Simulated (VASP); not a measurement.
# SiO2 (P4_2/mnm) in VASP: single point with revPBE

Aim: the single point of SiO2 with revPBE.

Everything below comes from runs of VASP 6.6.1. Logs are shortened: lines on timing, memory, paths and dates and some standing lists are left out, and cuts for length are marked.

### Step 1. The cell of the first run

Symmetry: P4_2/mnm, No. 136, tetragonal system. Conventional cell: a = 4.177 Å, b = 4.177 Å, c = 2.665 Å, α = 90.00°, β = 90.00°, γ = 90.00°. Within 2.3 Å of Si (site symmetry mmm) lie 6 O at 1.76 to 1.81 Å. O (site symmetry m2m) has 3 Si at 1.76 to 1.81 Å and 1 O at 2.29 Å within 2.3 Å.

### Step 2. Single point, revPBE

The input, INCAR:

```
SYSTEM = SiO2
PREC = Accurate
ENCUT = 600
EDIFF = 1E-6
ISMEAR = 0
SIGMA = 0.01
LREAL = .False.
LASPH = .True.
NELM = 120
ALGO = Normal
ISIF = 2
LWAVE = .False.
LCHARG = .True.
GGA = RE
LELF = .True.
LVHAR = .True.
NBANDS = 25
GGA_COMPAT = .False.
```

The input, KPOINTS:

```
regular mesh
0
Gamma
  6 6 8
  0 0 0
```

The input, POSCAR:

```
SiO2
1.0
    4.1773000000      0.0000000000      0.0000000000
    0.0000000000      4.1773000000      0.0000000000
    0.0000000000      0.0000000000      2.6652000000
Si O
2 4
Direct
    0.0000000000      0.0000000000      0.0000000000
    0.5000000000      0.5000000000      0.5000000000
    0.3059000000      0.3059000000      0.0000000000
    0.1941000000      0.8059000000      0.5000000000
    0.6941000000      0.6941000000      0.0000000000
    0.8059000000      0.1941000000      0.5000000000
```

Potentials or basis: VASP PAW PBE potentials, release 64 (Si, O).

Run with:

```console
$ cat potpaw_PBE.64/Si/POTCAR potpaw_PBE.64/O/POTCAR > POTCAR
$ mpirun -np 1 vasp_std > vasp.out
```

OUTCAR:

```text
SYSTEM = SiO2
   PREC = Accurate
   ENCUT = 600
   EDIFF = 1E-6
   ISMEAR = 0
   LREAL = .False.
   LASPH = .True.
   NELM = 120
   ISIF = 2
   GGA = RE

 ion  position               nearest neighbor table
   1  0.000  0.000  0.000-   4 1.76   6 1.76   4 1.76   6 1.76   5 1.81   3 1.81
   2  0.500  0.500  0.500-   3 1.76   5 1.76   3 1.76   5 1.76   4 1.81   6 1.81
   3  0.306  0.306  0.000-   2 1.76   2 1.76   1 1.81
   4  0.194  0.806  0.500-   1 1.76   1 1.76   2 1.81
   5  0.694  0.694  0.000-   2 1.76   2 1.76   1 1.81
   6  0.806  0.194  0.500-   1 1.76   1 1.76   2 1.81

  LATTYP: Found a simple tetragonal cell.
 ALAT       =     4.1773000000
 C/A-ratio  =     0.6380197735

  Lattice vectors:

 A1 = (   4.1773000000,   0.0000000000,   0.0000000000)
 A2 = (   0.0000000000,   4.1773000000,   0.0000000000)
 A3 = (   0.0000000000,   0.0000000000,   2.6652000000)

Analysis of symmetry for initial positions (statically):
=====================================================================
 Subroutine PRICEL returns:
 Original cell was already a primitive cell.

 Routine SETGRP: Setting up the symmetry group for a
 simple tetragonal supercell.

 Subroutine GETGRP returns: Found 16 space group operations
 (whereof  8 operations were pure point group operations)
 out of a pool of 16 trial point group operations.

The static configuration has the point symmetry D_2h.
 The point group associated with its full space group is D_4h.

Analysis of symmetry for dynamics (positions and initial velocities):
=====================================================================
 Subroutine PRICEL returns:
 Original cell was already a primitive cell.

 Routine SETGRP: Setting up the symmetry group for a
 simple tetragonal supercell.

 Subroutine GETGRP returns: Found 16 space group operations
 (whereof  8 operations were pure point group operations)
 out of a pool of 16 trial point group operations.

The dynamic configuration has the point symmetry D_2h.
 The point group associated with its full space group is D_4h.

 Subroutine INISYM returns: Found 16 space group operations
 (whereof  8 operations are pure point group operations),
 and found     1 'primitive' translations

----------------------------------------------------------------------------------------

                                     Primitive cell

  volume of cell :      46.5073

  direct lattice vectors                    reciprocal lattice vectors
     4.177300000  0.000000000  0.000000000     0.239389079  0.000000000  0.000000000
     0.000000000  4.177300000  0.000000000     0.000000000  0.239389079  0.000000000
     0.000000000  0.000000000  2.665200000     0.000000000  0.000000000  0.375206363

  length of vectors
     4.177300000  4.177300000  2.665200000     0.239389079  0.239389079  0.375206363

  position of ions in fractional coordinates (direct lattice)
     0.000000000  0.000000000  0.000000000
     0.500000000  0.500000000  0.500000000
     0.305900000  0.305900000  0.000000000
     0.194100000  0.805900000  0.500000000
     0.694100000  0.694100000  0.000000000
     0.805900000  0.194100000  0.500000000

  ion indices of the primitive-cell ions
   primitive index   ion index
                 1           1
                 2           2
                 3           3
                 4           4
                 5           5
                 6           6

----------------------------------------------------------------------------------------

 KPOINTS: regular mesh

Automatic generation of k-mesh.
 Grid dimensions read from file:
 generate k-points for:    6    6    8

 Generating k-lattice:

  Cartesian coordinates                     Fractional coordinates (reciprocal lattice)
     0.039898180  0.000000000  0.000000000     0.166666667  0.000000000  0.000000000
     0.000000000  0.039898180  0.000000000     0.000000000  0.166666667  0.000000000
     0.000000000  0.000000000  0.046900795     0.000000000  0.000000000  0.125000000

  Length of vectors
     0.039898180  0.039898180  0.046900795

  Shift w.r.t. Gamma in fractional coordinates (k-lattice)
     0.000000000  0.000000000  0.000000000

 Subroutine IBZKPT returns following result:
 ===========================================

 Found     50 irreducible k-points:

 Following reciprocal coordinates:
            Coordinates               Weight
  0.000000  0.000000  0.000000      1.000000
  0.166667  0.000000  0.000000      4.000000
  0.333333  0.000000  0.000000      4.000000
  0.500000  0.000000  0.000000      2.000000
  0.166667  0.166667  0.000000      4.000000
  0.333333  0.166667  0.000000      8.000000
[... 16 lines left out ...]
  0.333333  0.000000  0.250000      8.000000
  0.500000  0.000000  0.250000      4.000000
 [... further k-points ...]
   k-points           NKPTS =     50   k-points in BZ     NKDIM =     50   number of bands    NBANDS=     25
   number of dos      NEDOS =    301   number of ions     NIONS =      6
   total plane-waves  NPLWV =  31104
   dimension x,y,z NGX =    36 NGY =   36 NGZ =   24
   dimension x,y,z NGXF=    72 NGYF=   72 NGZF=   48
   ions per type =               2   4
   NGX,Y,Z   is equivalent  to a cutoff of  14.33, 14.33, 14.97 a.u.
   NGXF,Y,Z  is equivalent  to a cutoff of  28.65, 28.65, 29.94 a.u.
 SYSTEM =  SiO2
   PREC   = accura    normal or accurate (medium, high low for compatibility)
   ISTART =      0    job   : 0-new  1-cont  2-samecut
   ICHARG =      2    charge: 1-file 2-atom 10-const
   ISPIN  =      1    spin polarized calculation?
   LNONCOLLINEAR =      F non collinear calculations
   LSORBIT =      F    spin-orbit coupling
   LASPH  =      T    aspherical Exc in radial PAW
   ENCUT  =  600.0 eV  44.10 Ry    6.64 a.u.   8.34  8.34  5.32*2*pi/ulx,y,z
   NELM   =    120;   NELMIN=  2; NELMDL= -5     # of ELM steps
   EDIFF  = 0.1E-05   stopping-criterion for ELM
   LREAL  =      F    real-space projection
   EDIFFG = 0.1E-04   stopping-criterion for IOM
   NSW    =      0    number of steps for IOM
   IBRION =     -1    ionic relax: 0-MD 1-quasi-New 2-CG
   NFREE  =      0    steps in history (QN), initial steepest desc. (CG)
   ISIF   =      2    stress and relaxation
   ISYM   =      2    0-nonsym 1-usesym 2-fastsym
   POTIM  = 0.5000    time-step for ionic-motion
   TEBEG  =    0.0;   TEEND  =   0.0 temperature during run
   PSTRESS=    0.0 pullay stress
   NELECT =      32.0000    total number of electrons
   NUPDOWN=      -1.0000    fix difference up-down
   EMIN   =  10.00;   EMAX   =-10.00  energy-range for DOS
   EFERMI =   0.00;   METHOD = LEGACY
   ISMEAR =     0;   SIGMA  =   0.01  broadening in eV -4-tet -1-fermi 0-gaus
   EFERMI_NEDOS =   21; number of points for ismear=-14 and -15
   IALGO  =     38    algorithm
   IMIX   =      4    mixing-type and parameters
     AMIX     =   0.40;   BMIX     =  1.00
     AMIX_MAG =   1.60;   BMIX_MAG =  1.00
  volume/ion in A,a.u.               =       7.75        52.31
  Fermi-wavevector in a.u.,A,eV,Ry     =   1.445277  2.731178 28.420200  2.088826
  Thomas-Fermi vector in A             =   2.563477
   LORBIT       =      0    0 simple, 1 ext, 2 COOP (PROOUT), +10 PAW based schemes
   GGA     = RE    functional components
   LHFCALC =     F    Hartree Fock is set to
   AEXX    =    0.0000 exact exchange contribution
   IVDW    =     0    specifies the selected vdW correction
   LEPSILON=     F    determine dielectric tensor
   LRPA    =     F    only Hartree local field effects (RPA)
 non-spin polarized calculation
 Gauss-broadening in eV      SIGMA  =   0.01
  energy-cutoff  :      600.00
  volume of cell :       46.51
 maximum number of plane-waves:      1580
 NGX is ok and might be reduce to    36

 number of electron      32.0000002 magnetization

 Free energy of the ion-electron system (eV)
  ---------------------------------------------------
  ext. energy  EPLUGINS =         0.00000000
  ---------------------------------------------------
  free energy    TOTEN  =       -44.13421670 eV

  energy without entropy =      -44.13421670  energy(sigma->0) =      -44.13421670

 E-fermi :   8.4564     XC(G=0): -12.1458

 val. band max:        8.3454456636   @ k =   0.0000   0.0000   0.0000
 cond. band min:      14.0360243284   @ k =   0.0000   0.0000   0.0000
 fundamental gap:      5.6905786648
 Fermi energy:         8.4563849674

 k-point     1 :       0.0000    0.0000    0.0000
  band No.  band energies     occupation
      1     -14.2822      2.00000
      2     -10.6745      2.00000
      3     -10.6745      2.00000
      4     -10.4343      2.00000
      5      -2.5411      2.00000
      6       1.9147      2.00000
[... 17 lines left out ...]
     24      22.7443      0.00000
     25      24.3587      0.00000

 k-point     2 :       0.1667    0.0000    0.0000
  band No.  band energies     occupation
      1     -14.1373      2.00000
      2     -11.3283      2.00000
      3     -10.6015      2.00000
      4     -10.0869      2.00000
      5      -2.3417      2.00000
      6       1.1718      2.00000
[... 17 lines left out ...]
     24      22.1700      0.00000
     25      24.1118      0.00000

 k-point     3 :       0.3333    0.0000    0.0000
  band No.  band energies     occupation
      1     -13.7139      2.00000
      2     -12.2118      2.00000
      3     -10.4057      2.00000
      4      -9.9994      2.00000
      5      -1.7939      2.00000
      6       0.0467      2.00000
[... 552 lines left out ...]
 k-point    23 :       0.3333    0.0000    0.2500
  band No.  band energies     occupation
      1     -12.9672      2.00000
      2     -11.6629      2.00000
      3     -10.1431      2.00000
      4      -9.9574      2.00000
      5      -1.2973      2.00000
      6       0.5081      2.00000
[... 17 lines left out ...]
     24      21.3799      0.00000
     25      22.2257      0.00000

 k-point    24 :       0.5000    0.0000    0.2500
  band No.  band energies     occupation
      1     -12.3779      2.00000
      2     -12.3779      2.00000
      3     -10.0170      2.00000
      4     -10.0170      2.00000
      5      -0.3739      2.00000
      6      -0.3739      2.00000
[... 17 lines left out ...]
     24      21.3832      0.00000
     25      22.2179      0.00000

 [... further k-points ...]

------------------------ aborting loop because EDIFF is reached ----------------------------------------

  FORCE on cell =-STRESS in cart. coord.  units (eV):
  Direction    XX          YY          ZZ          XY          YZ          ZX
  --------------------------------------------------------------------------------------
  -------------------------------------------------------------------------------------
  Total        4.0714533      4.0714533      4.6107419     -0.0000000      0.0000000      0.0000000
  in kB      140.2616375    140.2616375    158.8401401     -0.0000000      0.0000000      0.0000000
  external PRESSURE =     146.4544717 kB  Pullay stress =       0.0000000 kB

 VOLUME and BASIS-vectors are now :
 -----------------------------------------------------------------------------
  energy-cutoff  :      600.00
  volume of cell :       46.51
      direct lattice vectors                 reciprocal lattice vectors
     4.177300000  0.000000000  0.000000000     0.239389079  0.000000000  0.000000000
     0.000000000  4.177300000  0.000000000     0.000000000  0.239389079  0.000000000
     0.000000000  0.000000000  2.665200000     0.000000000  0.000000000  0.375206363

 POSITION                                       TOTAL-FORCE (eV/Angst)
 -----------------------------------------------------------------------------------
      0.00000      0.00000      0.00000        -0.000000      0.000000      0.000000
      2.08865      2.08865      1.33260        -0.000000      0.000000      0.000000
      1.27784      1.27784      0.00000        -0.088276     -0.088276      0.000000
      0.81081      3.36649      1.33260         0.088276     -0.088276      0.000000
      2.89946      2.89946      0.00000         0.088276      0.088276      0.000000
      3.36649      0.81081      1.33260        -0.088276      0.088276      0.000000
 -----------------------------------------------------------------------------------
    total drift:                                0.000000      0.000000     -0.000000

  FREE ENERGIE OF THE ION-ELECTRON SYSTEM (eV)
  ---------------------------------------------------
  free  energy   TOTEN  =       -44.1342167001 eV

  energy  without entropy=      -44.1342167001  energy(sigma->0) =      -44.13421670
```

Wall time 56 s (1 thread of Intel Xeon 8481C, shared host); peak memory 0.2 GiB.

What came out:

| Property | Result |
| --- | --- |
| Free energy | -44.1342 eV |
| Pressure | 14.6 GPa |
| Largest force | 0.125 eV/Å |
| Band gap on the k mesh | 5.69 eV |

Forces in eV/Å, atoms in the order of the input:
```
Si   0.000  0.000  0.000
Si   0.000  0.000  0.000
O   -0.088 -0.088  0.000
O    0.088 -0.088  0.000
O    0.088  0.088  0.000
O   -0.088  0.088  0.000
```

Levels at points of the mesh, in eV from the valence-band top:
| k point | band 12 | band 13 | band 14 | band 15 | band 16 | band 17 | band 18 | band 19 | band 20 | band 21 |
| --- | --- | --- | --- | --- | --- | --- | --- | --- | --- | --- |
| (0.00, 0.00, 0.00) | -3.14 | -2.50 | -0.88 | -0.88 | 0.00 | 5.69 | 6.80 | 8.59 | 8.59 | 11.29 |
| (0.50, 0.00, 0.00) | -3.87 | -2.69 | -2.69 | -1.07 | -1.07 | 7.84 | 7.84 | 9.19 | 9.19 | 11.14 |
| (0.50, 0.50, 0.00) | -3.27 | -2.66 | -2.66 | -2.28 | -2.28 | 7.53 | 7.53 | 10.17 | 10.17 | 13.29 |
| (0.00, 0.00, 0.50) | -4.63 | -3.05 | -3.05 | -2.68 | -2.68 | 9.22 | 9.22 | 12.76 | 12.76 | 12.88 |
| (0.50, 0.00, 0.50) | -3.98 | -2.28 | -2.28 | -1.75 | -1.75 | 8.88 | 8.88 | 9.95 | 9.95 | 12.36 |
| (0.50, 0.50, 0.50) | -4.49 | -1.76 | -1.76 | -1.56 | -1.56 | 7.27 | 7.27 | 11.16 | 11.16 | 11.75 |

Caveat: the cell stands under pressure; the PAW data sets were made with another functional, which shifts forces and pressure a little. As with any semilocal functional, this revPBE gap is likely too small.
